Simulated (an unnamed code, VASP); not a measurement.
# One calculation of Zr3S2, two programs

```
CELL_PARAMETERS angstrom
2.90254 1.67578 3.48777
-2.90254 1.67578 3.48777
0.00000 -3.35156 3.48777
ATOMIC_POSITIONS crystal
Zr 0.83873 0.50000 0.16127
Zr 0.50000 0.16127 0.83873
Zr 0.16127 0.83873 0.50000
S 0.66502 0.66502 0.66502
S 0.33498 0.33498 0.33498
```

Alike in both runs: task relaxation of cell and atoms; functional r2SCAN; dispersion D4; k mesh 6 × 6 × 6; occupations fermi-dirac, width 0.05 eV; no spin polarisation.

|  | VASP | unnamed code |
| --- | --- | --- |
| version | VASP 6.6.1 | unnamed code |
| potentials or method | VASP PAW PBE potentials, release 64 (Zr_sv, S) | unnamed-code PAW |
| plane-wave cutoff (eV) | 600 | 500 |
| valence electrons in the cell | 48 | 48 |

```csv
,VASP,unnamed code,unnamed code less VASP
"gap on the k mesh at the Fermi level, each at its own relaxed structure (eV)",none,none,-
relaxed volume (Å³/atom),20.10,20.10,-0.002
relaxed length of the cell vector where the two differ most in proportion (Å),4.824,4.824,-0.0005
```

VASP's potentials were made for PBE, not for r2SCAN. A gap of «none» marks a metal or a gap that the smearing closes.

Noted on the unnamed code's run: the plane-wave basis is chosen anew once the cell has moved, so the energies of steps on either side of that aren't comparable.

Time and hardware:

- unnamed code: 76 s of wall time on 2 threads of an Arm Neoverse V1, started by `dft run input.yaml --threads 2 --pin off --max-ram 5632MiB --backend cpu --events-out ev --progress --plain --runs-dir out`.

Each time is that of a single run on a shared host, so it is rough. The unnamed code's time covers its whole relaxation, of 5 steps. The unnamed code was a development build. These times show the scale of the cost.
